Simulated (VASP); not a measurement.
Input of a VASP 6.6.1 run:

Contents of INCAR:

```
SYSTEM = TePtSe3
PREC     = Accurate       ! precision mode
ENCUT    = 520            ! plane-wave cutoff, eV
EDIFF    = 1E-6           ! SCF threshold, eV
ISMEAR   = 0              ! smearing method
SIGMA    = 0.1            ! smearing width, eV
LREAL    = .False.        ! projectors in reciprocal space
LASPH    = .True.         ! aspherical terms in the spheres
NELM     = 100            ! most SCF steps
ALGO     = Fast           ! electronic algorithm
ISIF     = 2              ! what is computed and relaxed
LWAVE    = .False.        ! write WAVECAR
LCHARG   = .False.        ! write CHGCAR
GGA      = PE             ! functional
NBANDS   = 25             ! bands
```

Contents of KPOINTS:

```
Automatic mesh
0
Gamma
  10 10 4
  0 0 0
```

The input POSCAR:

```
TePtSe3
1.0
    3.8151178863      0.0000000000      0.0000000000
    0.0000000000      3.8151178863      0.0000000000
    0.0000000000      0.0000000000      9.6100763190
Te Pt Se
1 1 3
Direct
    0.0000000000      0.0000000000      0.5000000000
    0.0000000000      0.0000000000      0.0000000000
    0.5000000000      0.5000000000      0.5000000000
    0.5000000000      0.5000000000      0.8805030002
    0.5000000000      0.5000000000      0.1194969998
```

Potentials or basis: VASP PAW PBE potentials, release 64 (Te, Pt, Se).

Run with:

```bash
$ cat potpaw_PBE.64/Te/POTCAR potpaw_PBE.64/Pt/POTCAR potpaw_PBE.64/Se/POTCAR > POTCAR
$ mpirun -np 1 vasp_std > vasp.out
```

Problem. What does it give for the pressure?

Solution. 0.0 GPa.

Problem. Predict the largest force.

Solution. 0.021 eV/Å.

Problem. Estimate the band gap on the k mesh.

Solution. Zero (bands 17 and 18 overlap by 1.64 eV).

Forces in eV/Å, atoms in the order of the input:
```
Te   0.000  0.000  0.000
Pt   0.000  0.000  0.000
Se   0.000  0.000  0.000
Se   0.000  0.000 -0.021
Se   0.000  0.000  0.021
```

Caveat: spin-orbit coupling is left out, which moves the levels of the heavy elements; this functional lacks dispersion, which binds layers or chains, so the pressure and a relaxed spacing across them are unreliable.

The PBE single point behind this (5 atoms in its input) took 5 min of wall time on one MPI rank of virtual AMD Turin. The host was shared with other jobs, which can slow a run.
